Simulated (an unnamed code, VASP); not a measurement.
**One calculation of Ge, two programs**

```
Ge
1.0
     3.99761    0.00000    0.00000
    -1.99881    3.46204    0.00000
     0.00000    0.00000    6.59282
Ge
4
Cartesian
  0.0000 2.3080 0.0024
  1.9988 1.1540 3.2988
  0.0000 2.3080 2.4699
  1.9988 1.1540 5.7663
```

Alike in both runs: task single point; functional LDA; k mesh 12 × 12 × 4; occupations fermi-dirac, width 0.02 eV; no spin polarisation.

|  | VASP | unnamed code |
| --- | --- | --- |
| version | VASP 6.6.1 | unnamed code |
| potentials or method | VASP PAW LDA potentials, release 64 (Ge_d) | plane waves, PAW |
| plane-wave cutoff (eV) | 520 | 420 |
| valence electrons in the cell | 56 | 56 |

```tsv
	VASP	unnamed code	unnamed code less VASP
pressure (GPa)	-1.8	-1.9	-0.10
```

LDA's correlation is that of Perdew and Zunger in VASP and of Perdew and Wang (1992) in the unnamed code.

Run times:

|  | VASP | unnamed code |
| --- | --- | --- |
| wall time | not given | 2.9 s |
| run on | 1 core | 4 threads |
| processor | Intel Xeon 6975P-C (Granite Rapids) | Intel Xeon Platinum 8259CL (Skylake/Cascade Lake) |
| launch command | `mpirun -np 1 vasp_std > vasp.out` | `dft run input.yaml --threads 4 --pin off --max-ram 7372MiB --backend cpu --events-out ev --progress --plain --runs-dir out` |

Each time is that of a single run on a host shared with other jobs, which can slow it. A run may also have computed things that aren't shown. The unnamed code was a development build.
